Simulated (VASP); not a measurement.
**TaMnN2: relaxation of cell and atoms with PBE**

Crystal: TaMnN2.

```
Ta Mn N
1.0
     3.49958    0.00000    0.00000
    -1.74979    3.03073    0.00000
     0.00000    0.00000    5.38507
Ta Mn N
1 1 2
Direct
  0.00000 0.00000 0.49610
  0.00000 0.00000 0.92185
  0.33333 0.66667 0.48937
  0.66667 0.33333 0.48937
```

The cell was generated, and may not be a known phase.

```
Program                : VASP 6.6.1
Task                   : relaxation of cell and atoms
Functional             : PBE
Potentials or basis    : VASP PAW PBE potentials, release 64 (Ta_pv, Mn_pv, N)
Cutoff                 : 600 eV
k mesh                 : 6 × 6 × 4
Occupations            : gaussian, width 0.1 eV
Spin                   : collinear spin, ferromagnetic start
Starting moments       : [0.0, 4.0, 0.0, 0.0] μB
Dipole correction      : no
Further INCAR settings : ALGO = Normal; EDIFF = 1e-06; IBRION = 2; EDIFFG = -0.04; NSW = 90; ISIF = 3
```

The relaxed volume is 15.14 Å³/atom. The relaxed cell is a = 3.590 Å, b = 3.590 Å, c = 5.428 Å, α = 90.00°, β = 90.00°, γ = 120.00°, the space group after relaxing (to 0.1 Å) is P6mm (No. 183) and the energy gained by relaxing is 546.4 meV/atom. The ionic steps are 31. The pressure after relaxing is 0.0 GPa and the largest force after relaxing is 0.037 eV/Å. The net moment is 4.37 μB per cell. The site moments are Ta -0.04; Mn +4.13; N -0.02 μB and the valence electrons inside the program's atomic spheres are Ta 8.94; Mn 11.33; N 3.60.

Forces in eV/Å, atoms in the order of the input:
```
Ta   0.000  0.000  0.021
Mn   0.000  0.000 -0.037
N    0.000  0.000  0.008
N    0.000  0.000  0.008
```

Stress tensor (GPa, compression positive):
```
 0.13  0.00  0.00
 0.00  0.13  0.00
 0.00  0.00 -0.19
```

Step by step:
```csv
step,energy change (eV),largest force (eV/Å),pressure (GPa),volume (Å³)
1,0.0000,3.8465,35.33,57.12
2,0.1535,0.2366,-20.14,87.15
3,-1.4773,1.4630,-3.49,69.55
4,-1.4831,1.5901,-2.11,68.80
5,-1.4831,1.6331,-1.62,68.55
6,-1.6610,0.9943,-0.46,68.12
7,-1.6973,1.0639,0.51,67.88
8,-1.7246,1.1988,2.87,67.37
9,-1.8201,0.6437,-2.59,69.04
10,-1.8208,0.6237,-2.26,68.93
11,-1.8575,0.7453,-1.45,67.78
12,-1.8735,0.9519,-0.50,66.41
13,-1.9267,0.8404,0.67,65.25
14,-2.0163,0.5037,5.21,61.84
15,-2.0364,0.4987,4.87,61.75
16,-2.0901,0.5097,3.85,61.50
17,-2.1594,0.6971,2.44,60.99
18,-2.1634,0.8986,2.11,60.72
19,-2.1649,0.8165,2.22,60.82
20,-2.1748,0.5258,1.02,61.17
21,-2.1792,0.0952,-0.74,61.71
22,-2.1793,0.1559,-0.54,61.63
23,-2.1793,0.1694,-0.52,61.62
24,-2.1804,0.1559,-0.42,61.51
25,-2.1827,0.1130,-0.23,61.21
26,-2.1840,0.0803,0.24,60.60
27,-2.1841,0.0699,0.16,60.73
28,-2.1845,0.0740,-0.05,60.75
29,-2.1848,0.0806,-0.36,60.79
30,-2.1851,0.0714,-0.26,60.73
31,-2.1855,0.0372,0.02,60.57
```

Final structure:
```
CELL_PARAMETERS angstrom
3.58958 0.00000 0.00000
-1.79479 3.10867 0.00000
0.00000 0.00000 5.42811
ATOMIC_POSITIONS crystal
Ta 0.00000 0.00000 0.42291
Mn 0.00000 0.00000 0.90206
N 0.33333 0.66667 0.53586
N 0.66667 0.33333 0.53586
```

Levels at points of the mesh, in eV from the Fermi level:
Spin up:
| k point | band 17 | band 18 | band 19 | band 20 | band 21 | band 22 |
| --- | --- | --- | --- | --- | --- | --- |
| (0.00, 0.00, 0.00) | -2.73 | -0.51 | -0.51 | 0.41 | 4.62 | 4.62 |
| (0.50, 0.00, 0.00) | -2.02 | -0.81 | -0.32 | 0.14 | 1.10 | 2.71 |
| (0.00, 0.00, 0.50) | -2.30 | -0.90 | -0.90 | 0.38 | 1.10 | 4.55 |
| (0.50, 0.00, 0.50) | -1.82 | -0.83 | -0.33 | 1.00 | 1.42 | 2.27 |
Spin down:
```csv
k point,band 12,band 13,band 14,band 15,band 16,band 17,band 18,band 19
"(0.00, 0.00, 0.00)",-3.15,-1.40,-1.40,-0.68,0.26,1.17,1.17,1.91
"(0.50, 0.00, 0.00)",-2.77,-1.58,-0.86,-0.05,0.40,0.89,1.13,1.82
"(0.00, 0.00, 0.50)",-2.07,-1.22,-1.22,0.20,0.23,1.11,1.11,1.61
"(0.50, 0.00, 0.50)",-2.94,-0.85,-0.22,0.27,0.50,1.01,1.14,1.43
```

It took 24 min on 1 thread of Intel(R) Xeon(R) Platinum 8488C (Sapphire Rapids), on a shared host, peak memory 0.27 GiB.

Caveat: spin-orbit coupling is left out, which moves the levels of the heavy elements; a cell with one magnetic atom can't hold antiferromagnetic order, which such compounds often take. With open d or f shells a metallic result of PBE can be an artefact of self-interaction; +U or a hybrid may open a gap.
